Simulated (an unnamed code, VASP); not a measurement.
ZnSn2N3: VASP beside the unnamed code

```
Zn Sn N
1.0
    -1.77231    5.21481    2.44832
     1.77231   -5.21481    2.44832
     1.77231    5.21481   -2.44832
Zn Sn N
1 2 3
Direct
  0.99106 0.99106 0.00000
  0.66476 0.00171 0.66306
  0.33865 0.00171 0.33694
  0.08291 0.24724 0.83567
  0.41158 0.24724 0.16433
  0.76105 0.26105 0.50000
```

Alike in both runs: functional PBE; k mesh 10 × 10 × 10; occupations gaussian, width 0.1 eV; no spin polarisation.

The unnamed code relaxed the structure, and its values are those at the end. VASP's run is a single point on that final structure, the one shown.

|  | VASP | unnamed code |
| --- | --- | --- |
| version | VASP 6.6.1 | unnamed code |
| potentials or method | VASP PAW PBE potentials, release 64 (Zn, Sn_d, N) | scalar-relativistic, plane waves, PAW |
| plane-wave cutoff (eV) | 520 | 420 |
| valence electrons in the cell | 55 | 55 |

```tsv
	VASP	unnamed code	unnamed code less VASP
gap on the k mesh at the Fermi level (eV)	none	none	-
pressure (GPa)	0.2	0.0	-0.21
rms of the force components (eV/Å)	0.003	0.000	-0.0031
```

A gap of «none» marks a metal or a gap that the smearing closes.

Run times:

- unnamed code: 41 s of wall time on 3 threads of an AMD EPYC 9R45 (Zen 5), started by `dft run input.yaml --threads 3 --pin off --max-ram 7680MiB --backend cpu --events-out ev --progress --plain --runs-dir out`.

Each run was timed once on a shared host, so it is rough. The unnamed code's time covers its whole relaxation, of 5 steps. The unnamed code was a development build. These times show the scale of the cost.
